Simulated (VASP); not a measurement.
# RaSe (F-43m) in VASP: further runs

Runs on RaSe. Level: PBE. Tasks: single point.

Program: VASP 6.6.1. These are calculated values, not measurements. Logs are shortened: lines on timing, memory, paths and dates and some standing lists are left out, and cuts for length are marked.

## (1) The cell of the first run

Symmetry: F-43m, No. 216, cubic system. Conventional cell: a = 7.628 Å, b = 7.628 Å, c = 7.628 Å, α = 90.00°, β = 90.00°, γ = 90.00°. Ra (site symmetry -43m) has 4 Se at 3.30 Å within 4.3 Å. Within 4.3 Å of Se (site symmetry -43m) lie 4 Ra at 3.30 Å.

## (2) Single point, PBE (55.48 Å³/atom)

File INCAR:

```
SYSTEM = RaSe
PREC     = Accurate       ! precision mode
ENCUT    = 500            ! plane-wave cutoff, eV
EDIFF    = 1E-6           ! SCF threshold, eV
ISMEAR   = 0              ! smearing method
SIGMA    = 0.05           ! smearing width, eV
LREAL    = .FALSE.        ! projectors in reciprocal space
LASPH    = .TRUE.         ! aspherical terms in the spheres
NELM     = 120            ! most SCF steps
ALGO     = Normal         ! electronic algorithm
ISIF     = 2              ! what is computed and relaxed
LWAVE    = .FALSE.        ! write WAVECAR
LCHARG   = .TRUE.         ! write CHGCAR
GGA      = PE             ! functional
LELF     = .TRUE.         ! ELF
LVHAR    = .TRUE.       
NBANDS   = 15             ! bands
GGA_COMPAT= .FALSE.
```

File KPOINTS:

```
regular mesh
0
G
  8 8 8
  0 0 0
```

File POSCAR:

```
RaSe
1.0
    0.0000000000      3.8140685669      3.8140685669
    3.8140685669      0.0000000000      3.8140685669
    3.8140685669      3.8140685669      0.0000000000
Ra Se
1 1
Direct
    0.0000000000      0.0000000000      0.0000000000
    0.2500000000      0.2500000000      0.2500000000
```

Potentials or basis: VASP PAW PBE potentials, release 64 (Ra_sv, Se).

Run with:

```console
cat potpaw_PBE.64/Ra_sv/POTCAR potpaw_PBE.64/Se/POTCAR > POTCAR
mpirun -np 1 vasp_std > vasp.out
```

OUTCAR:

```text
SYSTEM = RaSe
   PREC = Accurate
   ENCUT = 500
   EDIFF = 1E-6
   ISMEAR = 0
   LREAL = .FALSE.
   LASPH = .TRUE.
   NELM = 120
   ISIF = 2
   GGA = PE

 ion  position               nearest neighbor table
   1  0.000  0.000  0.000-
   2  0.250  0.250  0.250-

  LATTYP: Found a face centered cubic cell.
 ALAT       =     7.6281371338

  Lattice vectors:

 A1 = (   0.0000000000,   3.8140685669,   3.8140685669)
 A2 = (   3.8140685669,   0.0000000000,   3.8140685669)
 A3 = (   3.8140685669,   3.8140685669,   0.0000000000)

Analysis of symmetry for initial positions (statically):
=====================================================================
 Subroutine PRICEL returns:
 Original cell was already a primitive cell.

 Routine SETGRP: Setting up the symmetry group for a
 face centered cubic supercell.

 Subroutine GETGRP returns: Found 24 space group operations
 (whereof 24 operations were pure point group operations)
 out of a pool of 48 trial point group operations.

The static configuration has the point symmetry T_d .

Analysis of symmetry for dynamics (positions and initial velocities):
=====================================================================
 Subroutine PRICEL returns:
 Original cell was already a primitive cell.

 Routine SETGRP: Setting up the symmetry group for a
 face centered cubic supercell.

 Subroutine GETGRP returns: Found 24 space group operations
 (whereof 24 operations were pure point group operations)
 out of a pool of 48 trial point group operations.

The dynamic configuration has the point symmetry T_d .

 Subroutine INISYM returns: Found 24 space group operations
 (whereof 24 operations are pure point group operations),
 and found     1 'primitive' translations

----------------------------------------------------------------------------------------

                                     Primitive cell

  volume of cell :     110.9674

  direct lattice vectors                    reciprocal lattice vectors
     0.000000000  3.814068567  3.814068567    -0.131093605  0.131093605  0.131093605
     3.814068567  0.000000000  3.814068567     0.131093605 -0.131093605  0.131093605
     3.814068567  3.814068567  0.000000000     0.131093605  0.131093605 -0.131093605

  length of vectors
     5.393907495  5.393907495  5.393907495     0.227060785  0.227060785  0.227060785

  position of ions in fractional coordinates (direct lattice)
     0.000000000  0.000000000  0.000000000
     0.250000000  0.250000000  0.250000000

  ion indices of the primitive-cell ions
   primitive index   ion index
                 1           1
                 2           2

----------------------------------------------------------------------------------------

 KPOINTS: regular mesh

Automatic generation of k-mesh.
 Grid dimensions read from file:
 generate k-points for:    8    8    8

 Generating k-lattice:

  Cartesian coordinates                     Fractional coordinates (reciprocal lattice)
    -0.016386701  0.016386701  0.016386701     0.125000000  0.000000000  0.000000000
     0.016386701 -0.016386701  0.016386701     0.000000000  0.125000000  0.000000000
     0.016386701  0.016386701 -0.016386701     0.000000000  0.000000000  0.125000000

  Length of vectors
     0.028382598  0.028382598  0.028382598

  Shift w.r.t. Gamma in fractional coordinates (k-lattice)
     0.000000000  0.000000000  0.000000000

 Subroutine IBZKPT returns following result:
 ===========================================

 Found     29 irreducible k-points:

 Following reciprocal coordinates:
            Coordinates               Weight
  0.000000  0.000000  0.000000      1.000000
  0.125000  0.000000  0.000000      8.000000
  0.250000  0.000000  0.000000      8.000000
  0.375000  0.000000  0.000000      8.000000
  0.500000  0.000000  0.000000      4.000000
  0.125000  0.125000  0.000000      6.000000
[... 16 lines left out ...]
  0.500000  0.250000  0.125000     48.000000
 -0.375000  0.250000  0.125000     24.000000
 [... further k-points ...]
   k-points           NKPTS =     29   k-points in BZ     NKDIM =     29   number of bands    NBANDS=     15
   number of dos      NEDOS =    301   number of ions     NIONS =      2
   total plane-waves  NPLWV =  64000
   dimension x,y,z NGX =    40 NGY =   40 NGZ =   40
   dimension x,y,z NGXF=    80 NGYF=   80 NGZF=   80
   ions per type =               1   1
   NGX,Y,Z   is equivalent  to a cutoff of  12.33, 12.33, 12.33 a.u.
   NGXF,Y,Z  is equivalent  to a cutoff of  24.66, 24.66, 24.66 a.u.
 SYSTEM =  RaSe
   PREC   = accura    normal or accurate (medium, high low for compatibility)
   ISTART =      0    job   : 0-new  1-cont  2-samecut
   ICHARG =      2    charge: 1-file 2-atom 10-const
   ISPIN  =      1    spin polarized calculation?
   LNONCOLLINEAR =      F non collinear calculations
   LSORBIT =      F    spin-orbit coupling
   LASPH  =      T    aspherical Exc in radial PAW
   ENCUT  =  500.0 eV  36.75 Ry    6.06 a.u.   9.83  9.83  9.83*2*pi/ulx,y,z
   NELM   =    120;   NELMIN=  2; NELMDL= -5     # of ELM steps
   EDIFF  = 0.1E-05   stopping-criterion for ELM
   LREAL  =      F    real-space projection
   EDIFFG = 0.1E-04   stopping-criterion for IOM
   NSW    =      0    number of steps for IOM
   IBRION =     -1    ionic relax: 0-MD 1-quasi-New 2-CG
   NFREE  =      0    steps in history (QN), initial steepest desc. (CG)
   ISIF   =      2    stress and relaxation
   ISYM   =      2    0-nonsym 1-usesym 2-fastsym
   POTIM  = 0.5000    time-step for ionic-motion
   TEBEG  =    0.0;   TEEND  =   0.0 temperature during run
   PSTRESS=    0.0 pullay stress
   NELECT =      16.0000    total number of electrons
   NUPDOWN=      -1.0000    fix difference up-down
   EMIN   =  10.00;   EMAX   =-10.00  energy-range for DOS
[... 5 lines left out ...]
     AMIX     =   0.40;   BMIX     =  1.00
     AMIX_MAG =   1.60;   BMIX_MAG =  1.00
  volume/ion in A,a.u.               =      55.48       374.42
  Fermi-wavevector in a.u.,A,eV,Ry     =   0.858453  1.622240 10.026690  0.736941
  Thomas-Fermi vector in A             =   1.975659
   LORBIT       =      0    0 simple, 1 ext, 2 COOP (PROOUT), +10 PAW based schemes
   GGA     = PE    functional components
   LHFCALC =     F    Hartree Fock is set to
   AEXX    =    0.0000 exact exchange contribution
   IVDW    =     0    specifies the selected vdW correction
   LEPSILON=     F    determine dielectric tensor
   LRPA    =     F    only Hartree local field effects (RPA)
 non-spin polarized calculation
 Gauss-broadening in eV      SIGMA  =   0.05
  energy-cutoff  :      500.00
  volume of cell :      110.97
 maximum number of plane-waves:      2838
   NGX = 19   NGY = 19   NGZ = 19

 number of electron      16.0000002 magnetization

 Free energy of the ion-electron system (eV)
  ---------------------------------------------------
  ext. energy  EPLUGINS =         0.00000000
  ---------------------------------------------------
  free energy    TOTEN  =        -8.21690719 eV

  energy without entropy =       -8.21690719  energy(sigma->0) =       -8.21690719

 E-fermi :   0.3782     XC(G=0):  -6.8292

 val. band max:        0.0516692940   @ k =  -0.2500   0.5000   0.2500
 cond. band min:       1.9936631798   @ k =   0.0000   0.0000   0.0000
 fundamental gap:      1.9419938858
 Fermi energy:         0.3782027329

 k-point     1 :       0.0000    0.0000    0.0000
  band No.  band energies     occupation
      1     -28.5158      2.00000
      2     -10.2503      2.00000
      3     -10.2442      2.00000
      4     -10.2442      2.00000
      5     -10.2442      2.00000
      6      -0.5014      2.00000
      7      -0.5014      2.00000
      8      -0.5014      2.00000
      9       1.9937      0.00000
     10       4.9836      0.00000
     11       4.9836      0.00000
     12       6.3840      0.00000
     13       6.3840      0.00000
     14       6.3840      0.00000
     15       8.9329      0.00000

 k-point     2 :       0.1250    0.0000    0.0000
  band No.  band energies     occupation
      1     -28.5152      2.00000
      2     -10.5807      2.00000
      3     -10.2488      2.00000
      4     -10.2488      2.00000
      5      -9.9068      2.00000
      6      -0.5843      2.00000
      7      -0.4679      2.00000
      8      -0.4679      2.00000
      9       2.3401      0.00000
     10       4.8359      0.00000
     11       4.8359      0.00000
     12       6.2060      0.00000
     13       6.7133      0.00000
     14       6.7133      0.00000
     15       7.9414      0.00000

 k-point     3 :       0.2500    0.0000    0.0000
  band No.  band energies     occupation
      1     -28.5139      2.00000
      2     -10.8559      2.00000
      3     -10.2598      2.00000
      4     -10.2598      2.00000
      5      -9.6169      2.00000
      6      -0.6771      2.00000
      7      -0.3895      2.00000
      8      -0.3895      2.00000
      9       3.1037      0.00000
     10       4.7154      0.00000
     11       4.7154      0.00000
     12       5.8497      0.00000
     13       6.6924      0.00000
     14       7.0292      0.00000
     15       7.0292      0.00000

 k-point     4 :       0.3750    0.0000    0.0000
  band No.  band energies     occupation
      1     -28.5126      2.00000
      2     -11.0354      2.00000
      3     -10.2707      2.00000
      4     -10.2707      2.00000
      5      -9.4254      2.00000
      6      -0.6630      2.00000
      7      -0.3153      2.00000
      8      -0.3153      2.00000
      9       3.7791      0.00000
     10       4.8449      0.00000
     11       4.8449      0.00000
     12       5.0285      0.00000
     13       6.5248      0.00000
     14       6.5248      0.00000
     15       6.8007      0.00000
[... 307 lines left out ...]
 k-point    22 :       0.3750    0.2500    0.1250
  band No.  band energies     occupation
      1     -28.5130      2.00000
      2     -10.9790      2.00000
      3     -10.2995      2.00000
      4     -10.2741      2.00000
      5      -9.4439      2.00000
      6      -0.7978      2.00000
      7      -0.2915      2.00000
      8      -0.2597      2.00000
      9       3.6167      0.00000
     10       4.1109      0.00000
     11       5.1947      0.00000
     12       5.6308      0.00000
     13       6.7627      0.00000
     14       7.0330      0.00000
     15       7.2778      0.00000

 k-point    23 :       0.5000    0.2500    0.1250
  band No.  band energies     occupation
      1     -28.5119      2.00000
      2     -11.0933      2.00000
      3     -10.3260      2.00000
      4     -10.2861      2.00000
      5      -9.2979      2.00000
      6      -0.7307      2.00000
      7      -0.2893      2.00000
      8      -0.1761      2.00000
      9       3.7630      0.00000
     10       4.3177      0.00000
     11       5.1857      0.00000
     12       5.3519      0.00000
     13       6.5181      0.00000
     14       7.0098      0.00000
     15       7.3479      0.00000

 k-point    24 :      -0.3750    0.2500    0.1250
  band No.  band energies     occupation
      1     -28.5115      2.00000
      2     -11.1353      2.00000
      3     -10.3361      2.00000
      4     -10.2920      2.00000
      5      -9.2431      2.00000
      6      -0.6605      2.00000
      7      -0.3202      2.00000
      8      -0.1392      2.00000
      9       3.6848      0.00000
     10       4.4108      0.00000
     11       5.1434      0.00000
     12       5.4304      0.00000
     13       6.4378      0.00000
     14       6.9079      0.00000
     15       7.7575      0.00000

 [... further k-points ...]

------------------------ aborting loop because EDIFF is reached ----------------------------------------

  FORCE on cell =-STRESS in cart. coord.  units (eV):
  Direction    XX          YY          ZZ          XY          YZ          ZX
  --------------------------------------------------------------------------------------
  -------------------------------------------------------------------------------------
  Total       -0.5481398     -0.5481398     -0.5481398     -0.0000000     -0.0000000     -0.0000000
  in kB       -7.9141886     -7.9141886     -7.9141886     -0.0000000     -0.0000000     -0.0000000
  external PRESSURE =      -7.9141886 kB  Pullay stress =       0.0000000 kB

 VOLUME and BASIS-vectors are now :
 -----------------------------------------------------------------------------
  energy-cutoff  :      500.00
  volume of cell :      110.97
      direct lattice vectors                 reciprocal lattice vectors
     0.000000000  3.814068567  3.814068567    -0.131093605  0.131093605  0.131093605
     3.814068567  0.000000000  3.814068567     0.131093605 -0.131093605  0.131093605
     3.814068567  3.814068567  0.000000000     0.131093605  0.131093605 -0.131093605

 POSITION                                       TOTAL-FORCE (eV/Angst)
 -----------------------------------------------------------------------------------
      0.00000      0.00000      0.00000        -0.000000     -0.000000     -0.000000
      1.90703      1.90703      1.90703         0.000000      0.000000      0.000000
 -----------------------------------------------------------------------------------
    total drift:                                0.000000      0.000000      0.000000

  FREE ENERGIE OF THE ION-ELECTRON SYSTEM (eV)
  ---------------------------------------------------
  free  energy   TOTEN  =        -8.2169071941 eV

  energy  without entropy=       -8.2169071941  energy(sigma->0) =       -8.21690719
```

It took 2.3 min on 1 thread of Intel Xeon 8259CL, shared host; peak memory 0.27 GiB.

Results:

```yaml
Free_energy: -8.2169 eV
Pressure: -0.8 GPa
Band_gap_on_the_k_mesh: 1.94 eV (least direct gap 2.50 eV)
```

Caveat: spin-orbit coupling is left out, which moves the levels of the heavy elements.

## (3) Single point, PBE (57.69 Å³/atom)

This run uses another cell than the first one, of 57.69 Å³/atom.

File INCAR:

```
SYSTEM = RaSe
PREC = Accurate
ENCUT = 500
EDIFF = 1E-6
ISMEAR = 0
SIGMA = 0.05
LREAL = .FALSE.
LASPH = .TRUE.
NELM = 120
ALGO = Normal
ISIF = 2
LWAVE = .FALSE.
LCHARG = .FALSE.
GGA = PE
NBANDS = 15
GGA_COMPAT = .FALSE.
```

KPOINTS is that of step 2.

File POSCAR:

```
RaSe
1.0
    0.0000000000      3.8638700959      3.8638700959
    3.8638700959      0.0000000000      3.8638700959
    3.8638700959      3.8638700959      0.0000000000
Ra Se
1 1
Direct
    0.0000000000      0.0000000000      0.0000000000
    0.2500000000      0.2500000000      0.2500000000
```

Potentials or basis: VASP PAW PBE potentials, release 64 (Ra_sv, Se).

Run with:

```console
cat potpaw_PBE.64/Ra_sv/POTCAR potpaw_PBE.64/Se/POTCAR > POTCAR
mpirun -np 1 vasp_std > vasp.out
```

Run time: 2.3 min. Hardware: 1 thread of Intel Xeon 8259CL, shared host; peak memory 0.28 GiB.

Results (log left out):

| Item | Value |
| --- | --- |
| Free energy | -8.1862 eV |
| Pressure | -1.4 GPa |
| Band gap on the k mesh | 1.90 eV (least direct gap 2.40 eV) |

Levels at points of the mesh, in eV from the valence-band top:
| k point | band 4 | band 5 | band 6 | band 7 | band 8 | band 9 | band 10 | band 11 | band 12 | band 13 |
| --- | --- | --- | --- | --- | --- | --- | --- | --- | --- | --- |
| (0.00, 0.00, 0.00) | -10.40 | -10.25 | -0.50 | -0.50 | -0.50 | 1.90 | 4.87 | 4.87 | 6.24 | 6.24 |
| (0.50, 0.00, 0.00) | -10.42 | -9.50 | -0.66 | -0.30 | -0.30 | 3.99 | 4.39 | 4.92 | 4.92 | 5.95 |
| (0.50, 0.50, 0.00) | -10.46 | -9.33 | -1.01 | -0.01 | -0.01 | 3.28 | 4.17 | 5.91 | 5.91 | 6.04 |

Caveat: spin-orbit coupling is left out, which moves the levels of the heavy elements. A k mesh can miss the band edges.

## (4) Single point, PBE (58.68 Å³/atom)

This run uses another cell than the first one, of 58.68 Å³/atom.

File INCAR:

```
SYSTEM = RaSe
  PREC = Accurate
  ENCUT = 500
  EDIFF = 1E-6
  ISMEAR = 0
  SIGMA = 0.05
  LREAL = .False.
  LASPH = .True.
  NELM = 120
  ALGO = Normal
  ISIF = 2
  LWAVE = .False.
  LCHARG = .False.
  GGA = PE
  NBANDS = 15
  GGA_COMPAT = .False.
```

File KPOINTS:

```
regular mesh
0
Gamma
  8 8 8
  0 0 0
```

File POSCAR:

```
RaSe
1.0
    0.0000000000      3.8860490519      3.8860490519
    3.8860490519      0.0000000000      3.8860490519
    3.8860490519      3.8860490519      0.0000000000
Ra Se
1 1
Direct
    0.0000000000      0.0000000000      0.0000000000
    0.2500000000      0.2500000000      0.2500000000
```

Run with:

```console
cat potpaw_PBE.64/Ra_sv/POTCAR potpaw_PBE.64/Se/POTCAR > POTCAR
mpirun -np 1 vasp_std > vasp.out
```

Wall time 2.3 min (1 thread of Intel Xeon 8259CL, shared host); peak memory 0.28 GiB.

The run converged. Its results:

```yaml
Free_energy: -8.1666 eV
Pressure: -1.7 GPa
Band_gap_on_the_k_mesh: 1.88 eV (least direct gap 2.35 eV)
```

Levels at points of the mesh, in eV from the valence-band top:
| k point | band 4 | band 5 | band 6 | band 7 | band 8 | band 9 | band 10 | band 11 | band 12 | band 13 |
| --- | --- | --- | --- | --- | --- | --- | --- | --- | --- | --- |
| (0.00, 0.00, 0.00) | -10.44 | -10.23 | -0.47 | -0.47 | -0.47 | 1.88 | 4.85 | 4.85 | 6.19 | 6.19 |
| (0.50, 0.00, 0.00) | -10.47 | -9.53 | -0.64 | -0.28 | -0.28 | 3.96 | 4.36 | 4.89 | 4.89 | 5.91 |
| (0.50, 0.50, 0.00) | -10.50 | -9.37 | -0.98 | -0.01 | -0.01 | 3.28 | 4.15 | 5.86 | 5.86 | 5.98 |

Caveat: spin-orbit coupling is left out, which moves the levels of the heavy elements. A k mesh can miss the band edges.

## (5) Summary

```csv
cell,gap on the mesh (eV),pressure (GPa)
"a = 5.394 Å, angles 60.0°, 2 atoms",1.94,-0.8
"a = 5.464 Å, angles 60.0°, 2 atoms",1.90,-1.4
"a = 5.496 Å, angles 60.0°, 2 atoms",1.88,-1.7
```

Alike in all rows: task single point; level PBE; potentials or basis VASP PAW PBE potentials, release 64 (Ra_sv, Se); no spin polarisation; k mesh 8 × 8 × 8; cutoff (eV) 500; smearing gaussian 0.05 eV.

Caveats: spin-orbit coupling is left out, which moves the levels of the heavy elements.

Total energies depend on the potentials used, so only differences within one code and one set of settings carry meaning.
